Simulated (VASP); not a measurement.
La2O3: single point with PBE

Crystal: La2O3.

```
La O
1.0
     3.97933    0.00000    0.00000
    -1.98967    3.44620    0.00000
     0.00000    0.00000    6.25011
La O
2 3
Direct
  0.33333 0.66667 0.24739
  0.66667 0.33333 0.75261
  0.00000 0.00000 0.00000
  0.33333 0.66667 0.64528
  0.66667 0.33333 0.35472
```

```
Program                : VASP 6.6.1
Task                   : single point
Functional             : PBE
Potentials or basis    : VASP PAW PBE potentials, release 64 (La, O)
Cutoff                 : 520 eV
k mesh                 : 6 × 6 × 4
Occupations            : gaussian, width 0.01 eV
Spin                   : no spin polarisation
Dipole correction      : no
Further INCAR settings : ALGO = Normal; EDIFF = 1e-07; NBANDS = 28
```

- Pressure: -3.8 GPa
- Largest force: 0.219 eV/Å
- Band gap on the k mesh: 3.80 eV (least direct gap 3.98 eV)

Forces on the atoms (eV/Å):
```
La   0.000  0.000  0.219
La   0.000  0.000 -0.219
O    0.000  0.000  0.000
O    0.000  0.000  0.041
O    0.000  0.000 -0.041
```

Stress tensor (GPa, compression positive):
```
-4.15  0.00  0.00
 0.00 -4.15  0.00
 0.00  0.00 -3.21
```

Levels at points of the mesh, in eV from the valence-band top:
| k point | band 16 | band 17 | band 18 | band 19 | band 20 | band 21 | band 22 | band 23 | band 24 | band 25 |
| --- | --- | --- | --- | --- | --- | --- | --- | --- | --- | --- |
| (0.00, 0.00, 0.00) | -1.99 | -1.54 | -0.31 | -0.31 | -0.05 | 4.18 | 4.53 | 4.53 | 4.89 | 5.14 |
| (0.50, 0.00, 0.00) | -0.73 | -0.67 | -0.61 | -0.40 | -0.26 | 3.80 | 4.58 | 4.96 | 5.01 | 5.06 |
| (0.00, 0.00, 0.50) | -1.76 | -0.92 | -0.69 | -0.23 | -0.23 | 4.55 | 4.62 | 4.62 | 4.76 | 5.17 |
| (0.50, 0.00, 0.50) | -0.95 | -0.93 | -0.62 | -0.35 | 0.00 | 4.28 | 4.51 | 4.87 | 4.99 | 5.06 |

It took 100 s on 1 thread of Intel(R) Xeon(R) Platinum 8488C (Sapphire Rapids), with other jobs on the host, peak memory 0.22 GiB.

Caveat: the cell stands under tension; spin-orbit coupling is left out, which moves the levels of the heavy elements. A k mesh can miss the band edges.
